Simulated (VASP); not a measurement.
Runs of VASP 6.6.1 on O2CH2. The cell holds a molecule in a box, 5 atoms: a = 12.690 Å, b = 13.190 Å, c = 13.690 Å, α = 90.00°, β = 90.00°, γ = 90.00°. 

| level | potentials or basis | cutoff (eV) | grid for exact exchange (PRECFOCK) | share of exact exchange | screening parameter | gap on the mesh (eV) | largest force (eV/Å) |
| --- | --- | --- | --- | --- | --- | --- | --- |
| HSE06+D3(BJ) | VASP PAW PBE potentials, release 64 (O, C, H) | 520 | Normal | 0.25 | 0.2079 1/Å | (b) | 0.69 |
| revPBE+D3(BJ) | VASP PAW PBE potentials, release 64 (O, C, H) | 520 | - | - | - | 5.31 | 0.85 |
| r2SCAN | VASP PAW PBE potentials, release 64 (O, C, H) | 580 | - | - | - | 5.88 | 0.35 |
| LDA | VASP PAW LDA potentials, release 64 (O, C, H) | 520 | - | - | - | 5.17 | 0.74 |
| PBE+D3(BJ) | VASP PAW PBE potentials, release 64 (O, C, H) | 520 | - | - | - | (a) | 0.54 |

Alike in all rows: task single point; no spin polarisation; cell as given; k mesh 1 × 1 × 1; smearing gaussian 0.005 eV.

Task: Fill in the values left out.

Result: (a) 5.28; (b) 7.27.

Caveats: the PAW data sets were made with another functional, which shifts forces and pressure a little (at least some runs).

Wall times with 5 atoms in the input: LDA single point, 1.9 min; PBE+D3(BJ) single point, 3.3 min; revPBE+D3(BJ) single point, 3.8 min; HSE06+D3(BJ) single point, 15 min; r2SCAN single point, 16 min. They ran on one MPI rank of Intel Xeon Platinum 8375C (Ice Lake). Each time covers all that its run computed. The hosts were shared, so the times are rough.
